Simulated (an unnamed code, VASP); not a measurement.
## Se: VASP beside the unnamed code

INCAR

```
  PREC = Accurate
  ENCUT = 600
  EDIFF = 1E-6
  ISMEAR = 0
  SIGMA = 0.1
  LREAL = False
  LASPH = True
  NELM = 80
  ALGO = Normal
  ISIF = 3
  LWAVE = False
  LCHARG = False
  GGA = PS
  IBRION = 2
  NSW = 90
  EDIFFG = -0.04
```

File KPOINTS:

```
Automatic mesh
0
Gamma
  6 6 2
```

POSCAR

```
Se
1.0
    3.1434027195     -2.0775487305      0.0000000000
    3.1434027195      2.0775487305      0.0000000000
    0.0000000000      0.0000000000      8.4748390342
Se
4
Direct
    0.8500000000      0.1500000000      0.1170000000
    0.6500000000      0.3500000000      0.6170000000
    0.1500000000      0.8500000000      0.8830000000
    0.3500000000      0.6500000000      0.3830000000
```

Input for the unnamed code:

```yaml
crystal:
  lattice:
    - [3.1434027195, -2.0775487305, 0.0]
    - [3.1434027195, 2.0775487305, 0.0]
    - [0.0, 0.0, 8.4748390342]
  atoms:
    - { symbol: Se, position: [0.85, 0.15, 0.117] }
    - { symbol: Se, position: [0.65, 0.35, 0.617] }
    - { symbol: Se, position: [0.15, 0.85, 0.883] }
    - { symbol: Se, position: [0.35, 0.65, 0.383] }
basis:
  ecutwfc: 420
kpoints:
  mp_grid: { grid: [6, 6, 2] }
hamiltonian:
  xc: pbesol
scf:
  occupations: { method: gaussian, width: 0.1 }
  lower_state_search: "off"
output:
  forces: true
  stress: true
  eigenvalues: true
relax:
  adjacent_minimum: "off"
  f_tol: 0.04
  max_steps: 70
  cell: { stress_tol: 0.4 }
```

Alike in both runs: task relaxation of cell and atoms; functional PBEsol; k mesh 6 × 6 × 2; occupations gaussian, width 0.1 eV; no spin polarisation.

|  | VASP | unnamed code |
| --- | --- | --- |
| version | VASP 6.6.1 | unnamed code |
| potentials or method | VASP PAW PBE potentials, release 64 (Se) | scalar-relativistic, plane waves, PAW |
| plane-wave cutoff (eV) | 600 | 420 |
| valence electrons in the cell | 24 | 64 |

|  | VASP | unnamed code | unnamed code less VASP |
| --- | --- | --- | --- |
| gap on the k mesh at the Fermi level, each at its own relaxed structure (eV) | none | none | - |
| relaxed volume (Å³/atom) | 25.18 | 24.10 | -1.081 |
| relaxed length of the cell vector where the two differ most in proportion (Å) | 7.277 | 9.683 | +2.4061 |

VASP's potentials were made for PBE, not for PBEsol. A gap of «none» marks a metal or a gap that the smearing closes. One of these differences is far larger than is usual between the two programs; its cause wasn't traced. VASP's potentials hold 24 valence electrons a cell and the unnamed code's 64, so a difference there can come from the potentials and not from the codes.

The k mesh is coarse, so the values compare programs but aren't converged.
